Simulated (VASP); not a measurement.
Here is a VASP 6.6.1 calculation.

The input POSCAR:

```
NaLa
1.0
    3.6999612433      0.0000000000      0.0000000000
   -1.8499806216      3.2042604297      0.0000000000
    0.0000000000      0.0000000000      6.6522667581
La Na
1 1
Direct
    0.3333333333      0.6666666667      0.5000000000
    0.0000000000      0.0000000000      0.0000000000
```

File INCAR.step1:

```
PREC = Accurate
ENCUT = 400
EDIFF = 1E-6
ISMEAR = 1
SIGMA = 0.1
LREAL = False
LASPH = True
NELM = 200
ALGO = Normal
ISIF = 2
LWAVE = False
LCHARG = True
LMAXMIX = 6
GGA = RP
IVDW = 12
NBANDS = 16
GGA_COMPAT = False
NEDOS = 2001
LORBIT = 11
```

KPOINTS.step1

```
Automatic mesh
0
Gamma
  9 9 4
```

File INCAR.step2:

```
PREC = Accurate
ENCUT = 400
EDIFF = 1E-6
ISMEAR = -5
SIGMA = 0.1
LREAL = False
LASPH = True
NELM = 200
ALGO = Normal
ISIF = 2
LWAVE = False
LCHARG = False
LMAXMIX = 6
GGA = RP
IVDW = 12
LORBIT = 11
NEDOS = 2001
ICHARG = 11
GGA_COMPAT = False
```

The input KPOINTS.step2:

```
Automatic mesh
0
Gamma
  14 14 6
```

Potentials or basis: VASP PAW PBE potentials, release 64 (La, Na_pv).

Launch:

```console
$ cat potpaw_PBE.64/La/POTCAR potpaw_PBE.64/Na_pv/POTCAR > POTCAR
$ cp INCAR.step1 INCAR
$ cp KPOINTS.step1 KPOINTS
$ mpirun -np 1 vasp_std > vasp.out
$ cp INCAR.step2 INCAR
$ cp KPOINTS.step2 KPOINTS
$ mpirun -np 1 vasp_std > vasp.out
```

**Question.** Estimate the dispersion energy per atom.

**Answer.** -1.565 eV.

The VASP run behind this (2 atoms in its input) took 70 s on one MPI rank of Intel Xeon (Emerald Rapids). The host was shared, so the time is rough.
